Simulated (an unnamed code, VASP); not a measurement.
**Si in VASP and in the unnamed code**

```
Si
1.0
    -2.30285    2.30285    2.01128
     2.30285   -2.30285    2.01128
     2.30285    2.30285   -2.01128
Si
2
Direct
  0.26359 0.26359 0.00000
  0.73641 0.73641 0.00000
```

Alike in both runs: task relaxation of cell and atoms; functional PBE; k mesh 6 × 6 × 6; occupations gaussian, width 0.1 eV; no spin polarisation.

```csv
,VASP,unnamed code
version,VASP 6.6.1,unnamed code
potentials or method,"VASP PAW PBE potentials, release 64 (Si), cutoff 600 eV","scalar-relativistic, plane waves, PAW"
valence electrons in the cell,8,8
```

The unnamed code gave:

| Quantity | Value |
| --- | --- |
| gap on the k mesh at the Fermi level, each at its own relaxed structure (eV) | none |
| relaxed volume (Å³/atom) | 16.29 |
| relaxed cell length with the largest relative difference (Å) | 3.583 |

Which values does VASP return?

gap on the k mesh at the Fermi level, each at its own relaxed structure (eV): none; relaxed volume (Å³/atom): 17.52; relaxed cell length with the largest relative difference (Å): 3.888.

A gap of «none» marks a metal or a gap that the smearing closes. One of these differences is far larger than is usual between the two programs; its cause wasn't traced.

Noted on VASP's run: the volume moved by over 15 %.

Time and hardware:

|  | VASP | unnamed code |
| --- | --- | --- |
| wall time | not given | 21 s |
| run on | 1 core | 1 thread |
| processor | Intel Xeon Platinum 8488C (Sapphire Rapids) | Arm Neoverse N1 |
| launch command | `mpirun -np 1 vasp_std > vasp.out` | `dft run input.yaml --threads 1 --pin off --max-ram 2560MiB --backend cpu --events-out ev --progress --plain --runs-dir out` |

Each run was timed once on a host shared with other jobs, which can slow it. The unnamed code's time covers its whole relaxation, of 15 steps. The unnamed code was a development build. These times show the scale of the cost.
